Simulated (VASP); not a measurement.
**ErAlF2: single point with PBE**

ErAlF2:

```
Er Al F
1.0
     3.69939    0.00000    0.00000
     0.00000    3.69939    0.00000
     0.00000    0.00000    5.58654
Er Al F
1 1 2
Cartesian
  0.0000 0.0000 0.0000
  1.8497 1.8497 2.7933
  0.0000 0.0000 2.1327
  0.0000 0.0000 3.4539
```

The cell was generated, and may not be a known phase.

```json
{
 "Program": "VASP 6.6.1",
 "Task": "single point",
 "Functional": "PBE",
 "Potentials or basis": "VASP PAW PBE potentials, release 64 (Er_3, Al, F), 4f in core",
 "Cutoff": "600 eV",
 "k mesh": "6 × 6 × 4",
 "Occupations": "gaussian, width 0.1 eV",
 "Spin": "no spin polarisation"
}
```

```json
{
  "Pressure": "31.1 GPa",
  "Largest force": "28.835 eV/Å",
  "Band gap on the k mesh": "zero (bands 13 and 14 overlap by 1.47 eV)"
}
```

Forces on the atoms (eV/Å):
```
Er    0.000   0.000   0.000
Al    0.000   0.000   0.000
F     0.000   0.000 -28.835
F     0.000   0.000  28.835
```

Stress tensor (GPa, compression positive):
```
 4.00  0.00  0.00
 0.00  4.00  0.00
 0.00  0.00 85.24
```

Levels at points of the mesh, in eV from the Fermi level:
```csv
k point,band 11,band 12,band 13,band 14,band 15,band 16
"(0.00, 0.00, 0.00)",-5.66,-1.68,-0.61,-0.15,1.15,3.76
"(0.50, 0.00, 0.00)",-3.11,-1.87,0.30,0.89,1.11,1.96
"(0.50, 0.50, 0.00)",-3.67,0.45,0.96,1.19,1.19,1.64
"(0.00, 0.00, 0.50)",-5.28,-3.97,-1.00,-0.03,3.24,3.24
"(0.50, 0.00, 0.50)",-2.89,-1.41,-0.78,-0.51,-0.49,1.90
"(0.50, 0.50, 0.50)",-3.16,-1.56,-0.98,0.80,0.80,3.11
```

Run time: 32 s on 1 thread of Intel(R) Xeon(R) 6975P-C (Granite Rapids), on a shared host, peak memory 0.22 GiB.

Caveat: the stress differs along the axes, from 4 to 85 GPa; spin-orbit coupling is left out, which moves the levels of the heavy elements; the 4f electrons are frozen in the core, so they carry no moment and show no levels; the run has no spin polarisation; forces of over 1 eV/Å act on the atoms, so gaps and moduli don't describe the material at rest. Spin polarisation is off, so any magnetic state and its effect on volume and gap are missing.
